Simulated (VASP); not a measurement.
A run of VASP 6.6.1 is set up as follows.

The input INCAR:

```
PREC     = Accurate       # precision mode
ENCUT    = 520            # plane-wave cutoff, eV
EDIFF    = 1E-6           # SCF threshold, eV
ISMEAR   = -1             # smearing method
SIGMA    = 0.05           # smearing width, eV
LREAL    = False          # projectors in reciprocal space
LASPH    = True           # aspherical terms in the spheres
NELM     = 150            # most SCF steps
ALGO     = Normal         # electronic algorithm
ISIF     = 2              # what is computed and relaxed
LWAVE    = False          # write WAVECAR
LCHARG   = True           # write CHGCAR
ISPIN    = 2              # spin polarisation
MAGMOM   = 1 2 0 0        # initial moments
LORBIT   = 11             # projections on sites
LMAXMIX  = 4              # l up to which the mixer works
GGA      = PS             # functional
LELF     = True           # ELF
LVHAR    = True         
NBANDS   = 28             # bands
```

The input KPOINTS:

```
regular mesh
0
Gamma
  9 9 6
```

File POSCAR:

```
CoNiO2
1.0
    2.7970938161      0.0000000000      0.0000000000
    0.0000000000      2.7970938161      0.0000000000
    0.0000000000      0.0000000000      3.9740847251
Ni Co O
1 1 2
Direct
    0.0000000000      0.0000000000      0.0000000000
    0.5000000000      0.5000000000      0.5000000000
    0.0000000000      0.0000000000      0.5000000000
    0.5000000000      0.5000000000      0.0000000000
```

Potentials or basis: VASP PAW PBE potentials, release 64 (Ni, Co, O).

Launch:

```bash
$ cat potpaw_PBE.64/Ni/POTCAR potpaw_PBE.64/Co/POTCAR potpaw_PBE.64/O/POTCAR > POTCAR
$ mpirun -np 1 vasp_std > vasp.out
```

Task: What does it give for the site moments?

Result: Ni +0.44; Co +1.57; O +0.11, +0.07 μB.

Task: What does it give for the net moment?

Result: 2.23 μB per cell.

Task: What does it give for the pressure?

Result: 30.7 GPa.

Stress tensor (GPa, compression positive):
```
30.83  0.00  0.00
 0.00 30.83  0.00
 0.00  0.00 30.43
```

Caveat: the cell stands under pressure; the PAW data sets were made with another functional, which shifts forces and pressure a little.

The PBEsol single point behind this (4 atoms in its input) needed 3.9 min (wall time) on one MPI rank of Intel Xeon 8481C. The host was shared with other jobs.
